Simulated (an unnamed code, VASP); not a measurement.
# Two plane-wave programs on Si4HCl

The input INCAR:

```
PREC = Accurate
ENCUT = 400
EDIFF = 1E-6
ISMEAR = 0
SIGMA = 0.05
LREAL = False
LASPH = True
NELM = 120
ALGO = Normal
ISIF = 2
LWAVE = False
LCHARG = False
LDIPOL = True
IDIPOL = 3
DIPOL = 0.5 0.5 0.452
GGA = PE
IVDW = 12
NBANDS = 66
GGA_COMPAT = False
NELMDL = -8
```

KPOINTS

```
Automatic mesh
0
Gamma
  3 3 1
```

The input POSCAR:

```
Si4HCl
1.0
    7.6671877214      0.0000000000      0.0000000000
   -3.8335938607      6.6399793423      0.0000000000
    0.0000000000      0.0000000000     25.4271453499
Si H Cl
16 4 4
Direct
    0.6666666667      0.3333333333      0.3712567758
    0.6666666667      0.8333333333      0.3712567758
    0.1666666667      0.3333333333      0.3712567758
    0.1666666667      0.8333333333      0.3712567758
    0.5000000000      0.5000000000      0.4020321168
    0.5000000000      0.0000000000      0.4020321168
    0.0000000000      0.5000000000      0.4020321168
    0.0000000000      0.0000000000      0.4020321168
    0.0000867169      0.5000198077      0.4942947776
    0.0001130582      0.0000844633      0.4942815545
    0.5000383558      0.4999344916      0.4942668638
    0.5000928163      0.0000882479      0.4942762074
    0.8333728677      0.6667406593      0.5245449110
    0.8334071100      0.1666767645      0.5246015052
    0.3335354877      0.6667540160      0.5245367242
    0.3333980712      0.1666578406      0.5246419913
    0.6667248333      0.3333675984      0.3121581029
    0.6666800080      0.8333186438      0.3121588579
    0.1666602742      0.3333504662      0.3121580021
    0.1666914660      0.8333653536      0.3121586307
    0.8328542060      0.6669649606      0.6059766062
    0.8335311312      0.1667951853      0.6060278722
    0.3343523805      0.6672577646      0.6059611719
    0.3334124260      0.1664998994      0.6060784990
```

Input for the unnamed code:

```yaml
crystal:
  lattice:
    - [7.6671877214, 0.0, 0.0]
    - [-3.8335938607, 6.6399793423, 0.0]
    - [0.0, 0.0, 25.4271453499]
  atoms:
    - { symbol: Si, position: [0.6666666667, 0.3333333333, 0.3712567758] }
    - { symbol: Si, position: [0.6666666667, 0.8333333333, 0.3712567758] }
    - { symbol: Si, position: [0.1666666667, 0.3333333333, 0.3712567758] }
    - { symbol: Si, position: [0.1666666667, 0.8333333333, 0.3712567758] }
    - { symbol: Si, position: [0.5, 0.5, 0.4020321168] }
    - { symbol: Si, position: [0.5, 0.0, 0.4020321168] }
    - { symbol: Si, position: [0.0, 0.5, 0.4020321168] }
    - { symbol: Si, position: [0.0, 0.0, 0.4020321168] }
    - { symbol: Si, position: [8.67169e-05, 0.5000198077, 0.4942947776] }
    - { symbol: Si, position: [0.0001130582, 8.44633e-05, 0.4942815545] }
    - { symbol: Si, position: [0.5000383558, 0.4999344916, 0.4942668638] }
    - { symbol: Si, position: [0.5000928163, 8.82479e-05, 0.4942762074] }
    - { symbol: Si, position: [0.8333728677, 0.6667406593, 0.524544911] }
    - { symbol: Si, position: [0.83340711, 0.1666767645, 0.5246015052] }
    - { symbol: Si, position: [0.3335354877, 0.666754016, 0.5245367242] }
    - { symbol: Si, position: [0.3333980712, 0.1666578406, 0.5246419913] }
    - { symbol: H, position: [0.6667248333, 0.3333675984, 0.3121581029] }
    - { symbol: H, position: [0.666680008, 0.8333186438, 0.3121588579] }
    - { symbol: H, position: [0.1666602742, 0.3333504662, 0.3121580021] }
    - { symbol: H, position: [0.166691466, 0.8333653536, 0.3121586307] }
    - { symbol: Cl, position: [0.832854206, 0.6669649606, 0.6059766062] }
    - { symbol: Cl, position: [0.8335311312, 0.1667951853, 0.6060278722] }
    - { symbol: Cl, position: [0.3343523805, 0.6672577646, 0.6059611719] }
    - { symbol: Cl, position: [0.333412426, 0.1664998994, 0.606078499] }
basis:
  ecutwfc: 420
kpoints:
  mp_grid: { grid: [3, 3, 1] }
hamiltonian:
  xc: pbe
  dispersion: d3bj
scf:
  occupations: { method: gaussian, width: 0.05 }
output:
  forces: true
  eigenvalues: true
  write_density: true
  volumetric_format: npy
efield:
  axis: 3
  dipole_correction: true
  ramp_width: 0.04
```

Alike in both runs: task single point; functional PBE; dispersion D3(BJ); k mesh 3 × 3 × 1; occupations gaussian, width 0.05 eV; no spin polarisation.

```csv
,VASP,unnamed code
version,VASP 6.6.1,unnamed code
potentials or method,"VASP PAW PBE potentials, release 64 (Si, H, Cl)","scalar-relativistic, plane waves, PAW"
plane-wave cutoff (eV),400,420
valence electrons in the cell,96,96
```

```tsv
	VASP	unnamed code	unnamed code less VASP
gap on the k mesh at the Fermi level (eV)	1.24	1.24	-0.003
least direct gap on the mesh (eV)	1.24	1.24	-0.003
rms of the force components (eV/Å)	0.048	0.047	-0.0011
```

Atom by atom the forces differ by 0.014 eV/Å (rms over components).

How long it took:

- unnamed code: 23 s of wall time on 4 threads of an Arm Neoverse V1, started by `dft run input.yaml --threads 4 --pin off --max-ram 10240MiB --backend cpu --events-out ev --progress --plain --runs-dir out`.

Each run was timed once on a shared host, so it is rough. A time includes anything else that the run computed. The unnamed code was a development build.
